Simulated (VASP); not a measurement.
MnAl3:

```
Al Mn
1.0
     0.00000    3.00783    3.00783
     3.00783    0.00000    3.00783
     3.00783    3.00783    0.00000
Al Mn
3 1
Direct
  0.25000 0.25000 0.25000
  0.75000 0.75000 0.75000
  0.50000 0.50000 0.50000
  0.00000 0.00000 0.00000
```

Base run:

* Program: VASP 6.6.1
* Functional: r2SCAN
* Potentials or basis: VASP PAW PBE potentials, release 64 (Al, Mn_pv)
* Cutoff: 520 eV
* k mesh: 12 × 12 × 12
* Occupations: gaussian, width 0.1 eV
* Spin: no spin polarisation

Its results: band gap on the k mesh zero (bands 11 and 12 overlap by 1.24 eV); pressure -2.3 GPa.

Task: The run is repeated on the same cell with these changes: functional from r2SCAN to PBEsol. What comes out?

Result: Band gap on the k mesh zero (bands 11 and 12 overlap by 1.23 eV); pressure -1.7 GPa.

Caveats: the PAW data sets were made with another functional, which shifts forces and pressure a little; the run has no spin polarisation.

Wall time of the runs with 4 atoms in the input: PBEsol single point, 22 s; r2SCAN single point, 92 s. They ran on one MPI rank of Intel Xeon 6975P-C (Granite Rapids). Launch command: `mpirun -np 1 vasp_std > vasp.out`. Each time covers all that its run computed. The hosts were shared, so the times are rough.
